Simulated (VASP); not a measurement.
# Dy2Ti in VASP: a series of runs

Dy2Ti is run at these levels: PBE; tasks: single point, relaxation of cell and atoms.

Program: VASP 6.6.1. These are calculated values, not measurements. Logs are shortened: lines on timing, memory, paths and dates and some standing lists are left out, and cuts for length are marked.

## (1) The cell of the first run

It takes space group P6/mmm (No. 191, hexagonal). The conventional cell has a = 5.197 Å, b = 5.197 Å, c = 3.161 Å, α = 90.00°, β = 90.00°, γ = 120.00°. Dy (site symmetry -6m2) has 5 Dy at 3.00 to 3.16 Å and 6 Ti at 3.39 Å within 4.0 Å. Within 4.2 Å of Ti (site symmetry 6/mmm) lie 2 Ti at 3.16 Å and 12 Dy at 3.39 Å.

## (2) Single point, PBE, collinear spin (24.65 Å³/atom)

Contents of INCAR:

```
PREC = Accurate ; ENCUT = 500
EDIFF = 1E-6 ; ISMEAR = 0
SIGMA = 0.1 ; LREAL = False
LASPH = True ; NELM = 200
ALGO = Normal ; ISIF = 2
LWAVE = False ; LCHARG = False
ISPIN = 2 ; MAGMOM = 0 0 0.38
LORBIT = 11 ; LMAXMIX = 6
GGA = PE ; NBANDS = 26
GGA_COMPAT = False
```

Contents of KPOINTS:

```
Automatic mesh
0
Gamma
  12 12 12
```

Contents of POSCAR:

```
Dy2Ti
1.0
    5.1970315931      0.0000000000      0.0000000000
   -2.5985157966      4.5007613839      0.0000000000
    0.0000000000      0.0000000000      3.1609402950
Dy Ti
2 1
Direct
    0.3333333333      0.6666666667      0.5000000000
    0.6666666667      0.3333333333      0.5000000000
    0.0000000000      0.0000000000      0.0000000000
```

Potentials or basis: VASP PAW PBE potentials, release 64 (Dy_3, Ti_sv), 4f in core.

Run with:

```
> cat potpaw_PBE.64/Dy_3/POTCAR potpaw_PBE.64/Ti_sv/POTCAR > POTCAR
> mpirun -np 1 vasp_std > vasp.out
```

OUTCAR:

```text
PREC = Accurate
   ENCUT = 500
   EDIFF = 1E-6
   ISMEAR = 0
   LREAL = False
   LASPH = True
   NELM = 200
   ISIF = 2
   ISPIN = 2
   LORBIT = 11
   GGA = PE

 ion  position               nearest neighbor table
   1  0.333  0.667  0.500-   2 3.00   2 3.00   2 3.00
   2  0.667  0.333  0.500-   1 3.00   1 3.00   1 3.00
   3  0.000  0.000  0.000-

  LATTYP: Found a hexagonal cell.
 ALAT       =     5.1970315931
 C/A-ratio  =     0.6082203347

  Lattice vectors:

 A1 = (   5.1970315931,   0.0000000000,   0.0000000000)
 A2 = (  -2.5985157966,   4.5007613839,   0.0000000000)
 A3 = (   0.0000000000,   0.0000000000,   3.1609402950)

Analysis of symmetry for initial positions (statically):
=====================================================================
 Subroutine PRICEL returns:
 Original cell was already a primitive cell.

 Routine SETGRP: Setting up the symmetry group for a
 hexagonal supercell.

 Subroutine GETGRP returns: Found 24 space group operations
 (whereof 24 operations were pure point group operations)
 out of a pool of 24 trial point group operations.

The static configuration has the point symmetry D_6h.

Analysis of symmetry for dynamics (positions and initial velocities):
=====================================================================
 Subroutine PRICEL returns:
 Original cell was already a primitive cell.

 Routine SETGRP: Setting up the symmetry group for a
 hexagonal supercell.

 Subroutine GETGRP returns: Found 24 space group operations
 (whereof 24 operations were pure point group operations)
 out of a pool of 24 trial point group operations.

The dynamic configuration has the point symmetry D_6h.

Analysis of structural, dynamic, and magnetic symmetry:
=====================================================================
 Subroutine PRICEL returns:
 Original cell was already a primitive cell.

 Routine SETGRP: Setting up the symmetry group for a
 hexagonal supercell.

 Subroutine GETGRP returns: Found 24 space group operations
 (whereof 24 operations were pure point group operations)
 out of a pool of 24 trial point group operations.

The overall configuration has the point symmetry D_6h.

 Subroutine INISYM returns: Found 24 space group operations
 (whereof 24 operations are pure point group operations),
 and found     1 'primitive' translations

----------------------------------------------------------------------------------------

                                     Primitive cell

  volume of cell :      73.9363

  direct lattice vectors                    reciprocal lattice vectors
     5.197031593  0.000000000  0.000000000     0.192417533  0.111092315  0.000000000
    -2.598515797  4.500761384  0.000000000     0.000000000  0.222184629  0.000000000
     0.000000000  0.000000000  3.160940295     0.000000000  0.000000000  0.316361559

  length of vectors
     5.197031593  5.197031593  3.160940295     0.222184629  0.222184629  0.316361559

  position of ions in fractional coordinates (direct lattice)
     0.333333333  0.666666667  0.500000000
     0.666666667  0.333333333  0.500000000
     0.000000000  0.000000000  0.000000000

  ion indices of the primitive-cell ions
   primitive index   ion index
                 1           1
                 2           2
                 3           3

----------------------------------------------------------------------------------------

 KPOINTS: Automatic mesh

Automatic generation of k-mesh.
 Grid dimensions read from file:
 generate k-points for:   12   12   12

 Generating k-lattice:

  Cartesian coordinates                     Fractional coordinates (reciprocal lattice)
     0.016034794  0.009257693  0.000000000     0.083333333  0.000000000  0.000000000
     0.000000000  0.018515386  0.000000000     0.000000000  0.083333333  0.000000000
     0.000000000  0.000000000  0.026363463     0.000000000  0.000000000  0.083333333

  Length of vectors
     0.018515386  0.018515386  0.026363463

  Shift w.r.t. Gamma in fractional coordinates (k-lattice)
     0.000000000  0.000000000  0.000000000

 Subroutine IBZKPT returns following result:
 ===========================================

 Found    133 irreducible k-points:

 Following reciprocal coordinates:
            Coordinates               Weight
  0.000000  0.000000  0.000000      1.000000
  0.083333  0.000000  0.000000      6.000000
  0.166667  0.000000  0.000000      6.000000
  0.250000  0.000000  0.000000      6.000000
  0.333333  0.000000  0.000000      6.000000
  0.416667  0.000000  0.000000      6.000000
[... 16 lines left out ...]
  0.250000  0.000000  0.083333     12.000000
  0.333333  0.000000  0.083333     12.000000
 [... further k-points ...]
   k-points           NKPTS =    133   k-points in BZ     NKDIM =    133   number of bands    NBANDS=     26
   number of dos      NEDOS =    301   number of ions     NIONS =      3
   total plane-waves  NPLWV =  38400
   dimension x,y,z NGX =    40 NGY =   40 NGZ =   24
   dimension x,y,z NGXF=    80 NGYF=   80 NGZF=   48
   ions per type =               2   1
   NGX,Y,Z   is equivalent  to a cutoff of  12.80, 12.80, 12.62 a.u.
   NGXF,Y,Z  is equivalent  to a cutoff of  25.59, 25.59, 25.25 a.u.
 SYSTEM =  unknown system
   PREC   = accura    normal or accurate (medium, high low for compatibility)
   ISTART =      0    job   : 0-new  1-cont  2-samecut
   ICHARG =      2    charge: 1-file 2-atom 10-const
   ISPIN  =      2    spin polarized calculation?
   LNONCOLLINEAR =      F non collinear calculations
   LSORBIT =      F    spin-orbit coupling
   LASPH  =      T    aspherical Exc in radial PAW
   ENCUT  =  500.0 eV  36.75 Ry    6.06 a.u.   9.48  9.48  5.76*2*pi/ulx,y,z
   NELM   =    200;   NELMIN=  2; NELMDL= -5     # of ELM steps
   EDIFF  = 0.1E-05   stopping-criterion for ELM
   LREAL  =      F    real-space projection
   EDIFFG = 0.1E-04   stopping-criterion for IOM
   NSW    =      0    number of steps for IOM
   IBRION =     -1    ionic relax: 0-MD 1-quasi-New 2-CG
   NFREE  =      0    steps in history (QN), initial steepest desc. (CG)
   ISIF   =      2    stress and relaxation
   ISYM   =      2    0-nonsym 1-usesym 2-fastsym
   POTIM  = 0.5000    time-step for ionic-motion
   TEBEG  =    0.0;   TEEND  =   0.0 temperature during run
   PSTRESS=    0.0 pullay stress
   NELECT =      30.0000    total number of electrons
   NUPDOWN=      -1.0000    fix difference up-down
   EMIN   =  10.00;   EMAX   =-10.00  energy-range for DOS
   EFERMI =   0.00;   METHOD = LEGACY
   ISMEAR =     0;   SIGMA  =   0.10  broadening in eV -4-tet -1-fermi 0-gaus
   EFERMI_NEDOS =   21; number of points for ismear=-14 and -15
   IALGO  =     38    algorithm
   IMIX   =      4    mixing-type and parameters
     AMIX     =   0.40;   BMIX     =  1.00
     AMIX_MAG =   1.60;   BMIX_MAG =  1.00
  volume/ion in A,a.u.               =      24.65       166.32
  Fermi-wavevector in a.u.,A,eV,Ry     =   1.211982  2.290313 19.985591  1.468899
  Thomas-Fermi vector in A             =   2.347480
   LORBIT       =     11    0 simple, 1 ext, 2 COOP (PROOUT), +10 PAW based schemes
   GGA     = PE    functional components
   LHFCALC =     F    Hartree Fock is set to
   AEXX    =    0.0000 exact exchange contribution
   IVDW    =     0    specifies the selected vdW correction
   LEPSILON=     F    determine dielectric tensor
   LRPA    =     F    only Hartree local field effects (RPA)
 spin polarized calculation
 Gauss-broadening in eV      SIGMA  =   0.10
  energy-cutoff  :      500.00
  volume of cell :       73.94
 maximum number of plane-waves:      1902
 NGX is ok and might be reduce to    40
   NGX = 19   NGY = 19   NGZ = 11

 number of electron      29.9999998 magnetization       0.0175440

 Free energy of the ion-electron system (eV)
  ---------------------------------------------------
  ext. energy  EPLUGINS =         0.00000000
  ---------------------------------------------------
  free energy    TOTEN  =       -15.94699479 eV

  energy without entropy =      -15.91729298  energy(sigma->0) =      -15.93214388

 E-fermi :   4.5410     XC(G=0): -10.6142

 val. band max:        4.5389213162   @ k =   0.4167   0.0000   0.0833
 cond. band min:       4.5417456500   @ k =   0.3333   0.0833   0.4167
 fundamental gap:      0.0028243338
 Fermi energy:         4.5410125225

 spin component 1

 k-point     1 :       0.0000    0.0000    0.0000
  band No.  band energies     occupation
      1     -52.5506      1.00000
      2     -28.8382      1.00000
      3     -28.8382      1.00000
      4     -28.5479      1.00000
      5     -18.7948      1.00000
      6     -18.7948      1.00000
[... 18 lines left out ...]
     25      10.8888      0.00000
     26      11.3047      0.00000
[... 644 lines left out ...]
      4     -28.5578      1.00000
      5     -18.8508      1.00000
      6     -18.6348      1.00000
[... 18 lines left out ...]
     25      10.0915      0.00000
     26      10.8560      0.00000

 [... further k-points ...]

 spin component 2

 k-point     1 :       0.0000    0.0000    0.0000
  band No.  band energies     occupation
      1     -52.5418      1.00000
      2     -28.8306      1.00000
      3     -28.8306      1.00000
      4     -28.5364      1.00000
      5     -18.7944      1.00000
      6     -18.7944      1.00000
[... 18 lines left out ...]
     25      10.8923      0.00000
     26      11.3056      0.00000
[... 644 lines left out ...]
      4     -28.5464      1.00000
      5     -18.8504      1.00000
      6     -18.6343      1.00000
[... 18 lines left out ...]
     25      10.0926      0.00000
     26      10.8773      0.00000

 [... further k-points ...]
[... 5 lines left out ...]
  --------------------------------------------------------------------------------------
  -------------------------------------------------------------------------------------
  Total        0.9953303      0.9953303      1.1602913     -0.0000000     -0.0000000      0.0000000
  in kB       21.5685116     21.5685116     25.1431670     -0.0000000     -0.0000000      0.0000000
  external PRESSURE =      22.7600634 kB  Pullay stress =       0.0000000 kB

 VOLUME and BASIS-vectors are now :
 -----------------------------------------------------------------------------
  energy-cutoff  :      500.00
  volume of cell :       73.94
      direct lattice vectors                 reciprocal lattice vectors
     5.197031593  0.000000000  0.000000000     0.192417533  0.111092315  0.000000000
    -2.598515797  4.500761384  0.000000000     0.000000000  0.222184629  0.000000000
     0.000000000  0.000000000  3.160940295     0.000000000  0.000000000  0.316361559

 POSITION                                       TOTAL-FORCE (eV/Angst)
 -----------------------------------------------------------------------------------
     -0.00000      3.00051      1.58047        -0.000000      0.000000      0.000000
      2.59852      1.50025      1.58047         0.000000     -0.000000     -0.000000
      0.00000      0.00000      0.00000        -0.000000     -0.000000      0.000000
 -----------------------------------------------------------------------------------
    total drift:                                0.000000     -0.000000      0.000000

  FREE ENERGIE OF THE ION-ELECTRON SYSTEM (eV)
  ---------------------------------------------------
  free  energy   TOTEN  =       -15.9469947913 eV

  energy  without entropy=      -15.9172929762  energy(sigma->0) =      -15.93214388

 total charge

# of ion       s       p       d       tot
------------------------------------------
    1        0.458   6.449   1.393   8.300
    2        0.458   6.449   1.393   8.300
    3        2.215   6.079   1.751  10.046
--------------------------------------------------
tot          3.132  18.977   4.537  26.646

 magnetization (x)

# of ion       s       p       d       tot
------------------------------------------
    1       -0.000   0.001   0.001   0.002
    2       -0.000   0.001   0.001   0.002
    3        0.000   0.001   0.009   0.010
--------------------------------------------------
tot         -0.000   0.002   0.011   0.013
```

Run time: 5.4 min. Hardware: 1 thread of AMD EPYC 9R14 (Zen 4), shared host; peak memory 0.46 GiB.

Results:

| Quantity | Value |
| --- | --- |
| Free energy | -15.9470 eV |
| Pressure | 2.3 GPa |
| Band gap on the k mesh | zero (filled and empty bands overlap) |
| Net moment | 0.02 μB per cell |
| Valence electrons inside the program's atomic spheres | Dy 8.30; Ti 10.05 |

Caveat: the magnetic or orbital state may not be the lowest; spin-orbit coupling is left out, which moves the levels of the heavy elements; the 4f electrons are frozen in the core, so they carry no moment and show no levels.

(Part 1 of 2 ends here.)
